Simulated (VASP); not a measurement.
# Cr (I4/mmm) in VASP: further runs

The runs below take Cr through single point, with PBEsol.

Everything below comes from runs of VASP 6.6.1. Logs are shortened: lines on timing, memory, paths and dates and some standing lists are left out, and cuts for length are marked.

## 1. The cell of the first run

It takes space group I4/mmm (No. 139, tetragonal). Conventional cell: a = 2.812 Å, b = 2.812 Å, c = 2.740 Å, α = 90.00°, β = 90.00°, γ = 90.00°. Within 3.2 Å of Cr (site symmetry 4/mmm) lie 14 Cr at 2.41 to 2.81 Å.

## 2. Single point, PBEsol (strain -0.025 along x and y, -0.050 along z)

Input file INCAR:

```
SYSTEM = Cr
  ALGO = Fast
  EDIFF = 1E-6
  ENCUT = 520
  GGA = PS
  ISIF = 2
  ISMEAR = 0
  LASPH = .True.
  LCHARG = .True.
  LELF = .True.
  LREAL = .False.
  LVHAR = .True.
  LWAVE = .False.
  NBANDS = 12
  NELM = 80
  PREC = Accurate
  SIGMA = 0.15
```

Input file KPOINTS:

```
k-points
0
Gamma
  24 24 24
  0 0 0
```

Input file POSCAR:

```
Cr
1.0
   -1.4059012500      1.4059012500      1.3698525000
    1.4059012500     -1.4059012500      1.3698525000
    1.4059012500      1.4059012500     -1.3698525000
Cr
1
Direct
    0.0000000000      0.0000000000      0.0000000000
```

Potentials or basis: VASP PAW PBE potentials, release 64 (Cr_pv).

The run is started by

```
> cat potpaw_PBE.64/Cr_pv/POTCAR > POTCAR
> mpirun -np 1 vasp_std > vasp.out
```

OUTCAR:

```text
SYSTEM = Cr
   EDIFF = 1E-6
   ENCUT = 520
   GGA = PS
   ISIF = 2
   ISMEAR = 0
   LASPH = .True.
   LREAL = .False.
   NELM = 80
   PREC = Accurate

 ion  position               nearest neighbor table
   1  0.000  0.000  0.000-

  LATTYP: Found a body centered tetragonal cell.
 ALAT       =     2.8118025000
 C/A-ratio  =     0.9743589744

  Lattice vectors:

 A1 = (  -1.4059012500,   1.4059012500,   1.3698525000)
 A2 = (   1.4059012500,  -1.4059012500,   1.3698525000)
 A3 = (   1.4059012500,   1.4059012500,  -1.3698525000)

Analysis of symmetry for initial positions (statically):
=====================================================================
 Subroutine PRICEL returns:
 Original cell was already a primitive cell.

 Routine SETGRP: Setting up the symmetry group for a
 body centered tetragonal supercell.

 Subroutine GETGRP returns: Found 16 space group operations
 (whereof 16 operations were pure point group operations)
 out of a pool of 16 trial point group operations.

The static configuration has the point symmetry D_4h.

Analysis of symmetry for dynamics (positions and initial velocities):
=====================================================================
 Subroutine PRICEL returns:
 Original cell was already a primitive cell.

 Routine SETGRP: Setting up the symmetry group for a
 body centered tetragonal supercell.

 Subroutine GETGRP returns: Found 16 space group operations
 (whereof 16 operations were pure point group operations)
 out of a pool of 16 trial point group operations.

The dynamic configuration has the point symmetry D_4h.

 Subroutine INISYM returns: Found 16 space group operations
 (whereof 16 operations are pure point group operations),
 and found     1 'primitive' translations

----------------------------------------------------------------------------------------

                                     Primitive cell

  volume of cell :      10.8304

  direct lattice vectors                    reciprocal lattice vectors
    -1.405901250  1.405901250  1.369852500     0.000000000  0.355643755  0.365002801
     1.405901250 -1.405901250  1.369852500     0.355643755  0.000000000  0.365002801
     1.405901250  1.405901250 -1.369852500     0.355643755  0.355643755  0.000000000

  length of vectors
     2.414459054  2.414459054  2.414459054     0.509617038  0.509617038  0.502956222

  position of ions in fractional coordinates (direct lattice)
     0.000000000  0.000000000  0.000000000

  ion indices of the primitive-cell ions
   primitive index   ion index
                 1           1

----------------------------------------------------------------------------------------

 KPOINTS: k-points

Automatic generation of k-mesh.
 Grid dimensions read from file:
 generate k-points for:   24   24   24

 Generating k-lattice:

  Cartesian coordinates                     Fractional coordinates (reciprocal lattice)
     0.000000000  0.014818490  0.015208450     0.041666667  0.000000000 -0.000000000
     0.014818490  0.000000000  0.015208450     0.000000000  0.041666667 -0.000000000
     0.014818490  0.014818490  0.000000000     0.000000000  0.000000000  0.041666667

  Length of vectors
     0.021234043  0.021234043  0.020956509

  Shift w.r.t. Gamma in fractional coordinates (k-lattice)
     0.000000000  0.000000000  0.000000000

 Subroutine IBZKPT returns following result:
 ===========================================

 Found   1063 irreducible k-points:

 Following reciprocal coordinates:
            Coordinates               Weight
  0.000000  0.000000  0.000000      1.000000
  0.041667  0.000000 -0.000000      8.000000
  0.083333  0.000000 -0.000000      8.000000
  0.125000  0.000000 -0.000000      8.000000
  0.166667  0.000000  0.000000      8.000000
  0.208333  0.000000 -0.000000      8.000000
[... 16 lines left out ...]
  0.416667  0.041667 -0.000000     16.000000
  0.458333  0.041667 -0.000000     16.000000
 [... further k-points ...]
   k-points           NKPTS =   1063   k-points in BZ     NKDIM =   1063   number of bands    NBANDS=     12
   number of dos      NEDOS =    301   number of ions     NIONS =      1
   total plane-waves  NPLWV =   5832
   dimension x,y,z NGX =    18 NGY =   18 NGZ =   18
   dimension x,y,z NGXF=    36 NGYF=   36 NGZF=   36
   ions per type =               1
   NGX,Y,Z   is equivalent  to a cutoff of  12.39, 12.39, 12.39 a.u.
   NGXF,Y,Z  is equivalent  to a cutoff of  24.79, 24.79, 24.79 a.u.
 SYSTEM =  Cr
   PREC   = accura    normal or accurate (medium, high low for compatibility)
   ISTART =      0    job   : 0-new  1-cont  2-samecut
   ICHARG =      2    charge: 1-file 2-atom 10-const
   ISPIN  =      1    spin polarized calculation?
   LNONCOLLINEAR =      F non collinear calculations
   LSORBIT =      F    spin-orbit coupling
   LASPH  =      T    aspherical Exc in radial PAW
   ENCUT  =  520.0 eV  38.22 Ry    6.18 a.u.   4.49  4.49  4.49*2*pi/ulx,y,z
   NELM   =     80;   NELMIN=  2; NELMDL= -5     # of ELM steps
   EDIFF  = 0.1E-05   stopping-criterion for ELM
   LREAL  =      F    real-space projection
   EDIFFG = 0.1E-04   stopping-criterion for IOM
   NSW    =      0    number of steps for IOM
   IBRION =     -1    ionic relax: 0-MD 1-quasi-New 2-CG
   NFREE  =      0    steps in history (QN), initial steepest desc. (CG)
   ISIF   =      2    stress and relaxation
   ISYM   =      2    0-nonsym 1-usesym 2-fastsym
   POTIM  = 0.5000    time-step for ionic-motion
   TEBEG  =    0.0;   TEEND  =   0.0 temperature during run
   PSTRESS=    0.0 pullay stress
   NELECT =      12.0000    total number of electrons
   NUPDOWN=      -1.0000    fix difference up-down
   EMIN   =  10.00;   EMAX   =-10.00  energy-range for DOS
   EFERMI =   0.00;   METHOD = LEGACY
   ISMEAR =     0;   SIGMA  =   0.15  broadening in eV -4-tet -1-fermi 0-gaus
   EFERMI_NEDOS =   21; number of points for ismear=-14 and -15
   IALGO  =     68    algorithm
   IMIX   =      4    mixing-type and parameters
     AMIX     =   0.40;   BMIX     =  1.00
     AMIX_MAG =   1.60;   BMIX_MAG =  1.00
  volume/ion in A,a.u.               =      10.83        73.09
  Fermi-wavevector in a.u.,A,eV,Ry     =   1.694029  3.201250 39.045092  2.869733
  Thomas-Fermi vector in A             =   2.775328
   LORBIT       =      0    0 simple, 1 ext, 2 COOP (PROOUT), +10 PAW based schemes
   GGA     = PS    functional components
   LHFCALC =     F    Hartree Fock is set to
   AEXX    =    0.0000 exact exchange contribution
   IVDW    =     0    specifies the selected vdW correction
   LEPSILON=     F    determine dielectric tensor
   LRPA    =     F    only Hartree local field effects (RPA)
 non-spin polarized calculation
 RMM-DIIS sequential band-by-band and
 Gauss-broadening in eV      SIGMA  =   0.15
  energy-cutoff  :      520.00
  volume of cell :       10.83
 maximum number of plane-waves:       317
 NGX is ok and might be reduce to    18
   NGX =  9   NGY =  9   NGZ =  9

 number of electron      12.0000009 magnetization

 Free energy of the ion-electron system (eV)
  ---------------------------------------------------
  ext. energy  EPLUGINS =         0.00000000
  ---------------------------------------------------
  free energy    TOTEN  =       -10.23331429 eV

  energy without entropy =      -10.22631185  energy(sigma->0) =      -10.22981307

 E-fermi :  11.7902     XC(G=0): -14.2164

 val. band max:       11.7840860177   @ k =  -0.3333   0.3333   0.2500
 cond. band min:      11.7931498440   @ k =  -0.1250  -0.1667   0.1250
 fundamental gap:      0.0090638263
 Fermi energy:        11.7902207366

 k-point     1 :       0.0000    0.0000    0.0000
  band No.  band energies     occupation
      1     -30.7234      2.00000
      2     -30.7234      2.00000
      3     -30.7091      2.00000
      4       3.6593      2.00000
      5      10.6167      2.00000
      6      10.8556      2.00000
      7      10.8556      2.00000
      8      12.8435      0.00000
      9      13.0973      0.00000
     10      18.8960      0.00000
     11      34.3514      0.00000
     12      34.3530      0.00000

 k-point     2 :       0.0417    0.0000   -0.0000
  band No.  band energies     occupation
      1     -30.7388      2.00000
      2     -30.7297      2.00000
      3     -30.7145      2.00000
      4       3.7416      2.00000
      5      10.6220      2.00000
      6      10.8491      2.00000
      7      10.8733      2.00000
      8      12.8377      0.00000
      9      13.0685      0.00000
     10      18.8959      0.00000
     11      34.2784      0.00000
     12      34.4206      0.00000

 k-point     3 :       0.0833    0.0000   -0.0000
  band No.  band energies     occupation
      1     -30.7967      2.00000
      2     -30.7480      2.00000
      3     -30.7171      2.00000
      4       3.9842      2.00000
      5      10.5715      2.00000
      6      10.8236      2.00000
      7      10.9942      2.00000
      8      12.8092      0.00000
      9      13.0093      0.00000
     10      18.8959      0.00000
     11      33.9589      0.00000
     12      34.6187      0.00000
[... 286 lines left out ...]
 k-point    23 :       0.4167    0.0417   -0.0000
  band No.  band energies     occupation
      1     -31.8038      2.00000
      2     -31.0738      2.00000
      3     -30.7430      2.00000
      4       7.0433      2.00000
      5       9.0490      2.00000
      6      12.2999      0.00000
      7      13.0838      0.00000
      8      13.5576      0.00000
      9      14.8742      0.00000
     10      18.8946      0.00000
     11      23.2708      0.00000
     12      29.3689      0.00000

 k-point    24 :       0.4583    0.0417   -0.0000
  band No.  band energies     occupation
      1     -31.8390      2.00000
      2     -31.0861      2.00000
      3     -30.7433      2.00000
      4       7.0190      2.00000
      5       8.9983      2.00000
      6      12.6379      0.00000
      7      13.0877      0.00000
      8      13.6667      0.00000
      9      15.0912      0.00000
     10      18.8942      0.00000
     11      22.6505      0.00000
     12      29.1701      0.00000

 [... further k-points ...]

------------------------ aborting loop because EDIFF is reached ----------------------------------------

  FORCE on cell =-STRESS in cart. coord.  units (eV):
  Direction    XX          YY          ZZ          XY          YZ          ZX
  --------------------------------------------------------------------------------------
  -------------------------------------------------------------------------------------
  Total        0.3150801      0.3150801      1.0469663      0.0000000      0.0000000      0.0000000
  in kB       46.6109689     46.6109689    154.8816125      0.0000000      0.0000000      0.0000000
  external PRESSURE =      82.7011834 kB  Pullay stress =       0.0000000 kB

 VOLUME and BASIS-vectors are now :
 -----------------------------------------------------------------------------
  energy-cutoff  :      520.00
  volume of cell :       10.83
      direct lattice vectors                 reciprocal lattice vectors
    -1.405901250  1.405901250  1.369852500     0.000000000  0.355643755  0.365002801
     1.405901250 -1.405901250  1.369852500     0.355643755  0.000000000  0.365002801
     1.405901250  1.405901250 -1.369852500     0.355643755  0.355643755  0.000000000

 POSITION                                       TOTAL-FORCE (eV/Angst)
 -----------------------------------------------------------------------------------
      0.00000      0.00000      0.00000         0.000000     -0.000000      0.000000
 -----------------------------------------------------------------------------------
    total drift:                                0.000000      0.000000      0.000000

  FREE ENERGIE OF THE ION-ELECTRON SYSTEM (eV)
  ---------------------------------------------------
  free  energy   TOTEN  =       -10.2333142889 eV

  energy  without entropy=      -10.2263118541  energy(sigma->0) =      -10.22981307
```

Run time: 82 s. Hardware: 1 thread of Intel Xeon Platinum 8488C (Sapphire Rapids), shared host; peak memory 0.24 GiB.

Results:

```
Free energy            : -10.2333 eV
Pressure               : 8.3 GPa
Band gap on the k mesh : zero (band 6 reaches 14.45 eV, above the bottom of band 7 at 10.84 eV)
```

Levels at points of the mesh, in eV from the Fermi level:
```
           k point  band 2  band 3  band 4  band 5  band 6  band 7  band 8  band 9  band 10  band 11
(0.00, 0.00, 0.00)  -42.51  -42.50   -8.13   -1.17   -0.93   -0.93    1.05    1.31     7.11    22.56
(0.50, 0.00, 0.00)  -42.87  -42.53   -4.82   -2.81    1.25    1.35    1.66    3.12     7.10    10.79
(0.50, 0.50, 0.00)  -42.84  -42.51   -4.79   -2.53    1.04    1.10    1.49    3.09     7.10    10.52
(0.50, 0.50, 0.50)  -43.30  -43.23   -4.83   -4.74    2.66    2.66    2.72    7.10    10.83    10.83
```

Caveat: the cell differs from its parent crystal (strain -0.025 along x and y, -0.050 along z); the PAW data sets were made with another functional, which shifts forces and pressure a little; the run has no spin polarisation. Spin polarisation is off, so any magnetic state and its effect on volume and gap are missing.

[end of part 1 of 2]
